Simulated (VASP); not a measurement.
A run of VASP 6.6.1 is set up as follows.

INCAR

```
PREC = Accurate
ENCUT = 520
EDIFF = 1E-6
ISMEAR = 0
SIGMA = 0.1
LREAL = F
LASPH = T
NELM = 80
ALGO = Normal
ISIF = 2
LWAVE = F
LCHARG = T
GGA = PE
LELF = T
LVHAR = T
NBANDS = 39
```

The input KPOINTS:

```
regular mesh
0
Gamma
  6 6 6
```

File POSCAR:

```
Zn2O
1.0
   -2.4865343453      2.4865343453      3.1682373788
    2.4865343453     -2.4865343453      3.1682373788
    2.4865343453      2.4865343453     -3.1682373788
Zn O
4 2
Direct
    0.3010549906      0.3010549906      0.0000000000
    1.0510549906      0.5510549906      0.5000000000
    0.4489450094     -0.0510549906      0.5000000000
    0.6989450094      0.6989450094      0.0000000000
    0.0000000000      0.0000000000      0.0000000000
    0.7500000000      0.2500000000      0.5000000000
```

Potentials or basis: VASP PAW PBE potentials, release 64 (Zn, O).

The run is started by

```console
$ cat potpaw_PBE.64/Zn/POTCAR potpaw_PBE.64/O/POTCAR > POTCAR
$ mpirun -np 1 vasp_std > vasp.out
```

Problem. Predict the largest force.

Solution. 0.085 eV/Å.

Problem. Estimate the band gap on the k mesh.

Solution. Zero (bands 30 and 31 overlap by 0.83 eV).

Problem. What does it give for the pressure?

Solution. 0.8 GPa.

Forces in eV/Å, atoms in the order of the input:
```
Zn   0.000  0.000  0.085
Zn   0.000  0.000  0.085
Zn   0.000  0.000 -0.085
Zn   0.000  0.000 -0.085
O    0.000  0.000  0.000
O    0.000  0.000  0.000
```

Run time: the PBE single point behind this (6 atoms in its input) took 48 s (wall time) on one MPI rank of Intel Xeon 6975P-C (Granite Rapids). The host was shared with other jobs, which can slow a run.
